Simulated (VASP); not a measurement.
# Nb3B5: single point with PBE

The system is Nb3B5.

```
Nb B
1.0
     3.11878    0.00000    0.00000
    -1.55939    2.70094    0.00000
     0.00000    0.00000    9.63175
Nb B
3 5
Direct
  0.00000 0.00000 0.15736
  0.00000 0.00000 0.84264
  0.00000 0.00000 0.50000
  0.33333 0.66667 0.00000
  0.33333 0.66667 0.32903
  0.66667 0.33333 0.32427
  0.33333 0.66667 0.67097
  0.66667 0.33333 0.67573
```

```
Program             : VASP 6.6.1
Task                : single point
Functional          : PBE
Potentials or basis : VASP PAW PBE potentials, release 64 (Nb_sv, B)
Cutoff              : 500 eV
k mesh              : 6 × 6 × 2
Occupations         : gaussian, width 0.1 eV
Spin                : no spin polarisation
```

The pressure is 0.3 GPa and the largest force is 0.058 eV/Å. The band gap on the k mesh is zero (bands 27 and 28 overlap by 0.36 eV).

Forces on the atoms (eV/Å):
```
Nb   0.000  0.000  0.058
Nb   0.000  0.000 -0.058
Nb   0.000  0.000  0.000
B    0.000  0.000  0.000
B    0.000  0.000  0.053
B    0.000  0.000 -0.013
B    0.000  0.000 -0.053
B    0.000  0.000  0.013
```

Stress tensor (GPa, compression positive):
```
0.15 0.00 0.00
0.00 0.15 0.00
0.00 0.00 0.63
```

Levels at points of the mesh, in eV from the Fermi level:
| k point | band 23 | band 24 | band 25 | band 26 | band 27 | band 28 | band 29 | band 30 | band 31 | band 32 |
| --- | --- | --- | --- | --- | --- | --- | --- | --- | --- | --- |
| (0.00, 0.00, 0.00) | -1.06 | -1.05 | -1.05 | -0.86 | -0.86 | 0.26 | 0.26 | 0.45 | 1.45 | 1.45 |
| (0.50, 0.00, 0.00) | -3.64 | -3.05 | -2.17 | -0.18 | -0.10 | 1.29 | 1.85 | 2.01 | 2.79 | 3.68 |
| (0.00, 0.00, 0.50) | -1.07 | -1.07 | -0.93 | -0.38 | -0.38 | 0.14 | 0.31 | 0.31 | 1.06 | 1.06 |
| (0.50, 0.00, 0.50) | -3.45 | -3.32 | -2.19 | -0.65 | -0.22 | 1.95 | 2.50 | 2.67 | 2.78 | 3.06 |

Run time: 34 s on 1 thread of Intel Xeon 8481C (shared host), peak memory 0.2 GiB.

Caveat: the k points lie up to 0.39 Å⁻¹ apart.
